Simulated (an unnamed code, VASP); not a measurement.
**Two plane-wave programs on InH**

```
In H
1.0
     3.47203    0.00000    0.00000
    -1.73601    3.00686    0.00000
     0.00000    0.00000   12.63173
In H
4 4
Direct
  0.00000 0.00000 0.00000
  0.33333 0.66667 0.25000
  0.00000 0.00000 0.50000
  0.66667 0.33333 0.75000
  0.33333 0.66667 0.57468
  0.66667 0.33333 0.42532
  0.66667 0.33333 0.07468
  0.33333 0.66667 0.92532
```

Alike in both runs: task relaxation of cell and atoms; functional PBE; k mesh 12 × 12 × 4; occupations gaussian, width 0.1 eV; no spin polarisation.

```csv
,VASP,unnamed code
version,VASP 6.6.1,unnamed code
potentials or method,"VASP PAW PBE potentials, release 64 (In_d, H)","scalar-relativistic, plane waves, PAW"
plane-wave cutoff (eV),500,420
valence electrons in the cell,56,56
```

|  | VASP | unnamed code | unnamed code less VASP |
| --- | --- | --- | --- |
| gap on the k mesh at the Fermi level, each at its own relaxed structure (eV) | none | none | - |
| relaxed volume (Å³/atom) | 16.69 | 16.70 | +0.004 |
| relaxed length of the cell vector where the two differ most in proportion (Å) | 12.718 | 12.756 | +0.0377 |

A gap of «none» marks a metal or a gap that the smearing closes.

Cost of the runs:

- unnamed code: 10 s of wall time on 2 threads of an AMD EPYC 9R45 (Zen 5), started by `dft run input.yaml --threads 2 --pin off --max-ram 5120MiB --backend cpu --events-out ev --progress --plain --runs-dir out`.

Each time is that of a single run on a shared host, so it is rough. The unnamed code's time covers its whole relaxation, of 5 steps. The unnamed code was a development build. These times show the scale of the cost.
